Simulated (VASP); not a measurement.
Write the native input for VASP 6.6.1 that does the following.

| Property | Result |
| --- | --- |
| Task | single point |
| Functional | PBE |
| Potentials or basis | VASP PAW PBE potentials, release 64 (Sn_d, Pb_d, S) |
| Cutoff | 520 eV |
| k mesh | 6 × 6 × 8 |
| Occupations | gaussian, width 0.01 eV |
| Spin | no spin polarisation |
| Dipole correction | no |
| Further INCAR settings | ALGO = Normal; EDIFF = 1e-06; NBANDS = 50 |

The structure of Sn3PbS4 lies in POSCAR:

```
Sn3PbS4
1.0
    4.2071153289     -5.9494139955      0.0000000000
    4.2071153289      5.9494139955      0.0000000000
    0.0000000000      0.0000000000      4.2071355195
Sn Pb S
3 1 4
Direct
    0.0000000000      0.5000000000      0.0000000000
    0.0000000000      0.0000000000      0.5000000000
    0.5000000000      0.0000000000      0.0000000000
    0.5000000000      0.5000000000      0.5000000000
    0.7553089204      0.7553089204      0.0000000000
    0.7525917748      0.2474082252      0.5000000000
    0.2474082252      0.7525917748      0.5000000000
    0.2446910796      0.2446910796      0.0000000000
```

These files were run (other wordings do the same):

INCAR

```
SYSTEM = Sn3PbS4
PREC = Accurate
ENCUT = 520
EDIFF = 1E-6
ISMEAR = 0
SIGMA = 0.01
LREAL = .FALSE.
LASPH = .TRUE.
NELM = 80
ALGO = Normal
ISIF = 2
LWAVE = .FALSE.
LCHARG = .FALSE.
GGA = PE
NBANDS = 50
```

KPOINTS

```
regular mesh
0
G
  6 6 8
  0 0 0
```

Potentials or basis: VASP PAW PBE potentials, release 64 (Sn_d, Pb_d, S).

The run is started by

```sh
$ cat potpaw_PBE.64/Sn_d/POTCAR potpaw_PBE.64/Pb_d/POTCAR potpaw_PBE.64/S/POTCAR > POTCAR
$ mpirun -np 1 vasp_std > vasp.out
```

Results of the run:

```
Pressure               : -1.5 GPa
Band gap on the k mesh : 0.02 eV
```

Caveat: spin-orbit coupling is left out, which moves the levels of the heavy elements.

It took 12 min on 1 thread of Intel(R) Xeon(R) Processor (Emerald Rapids) (shared host), peak memory 0.69 GiB.
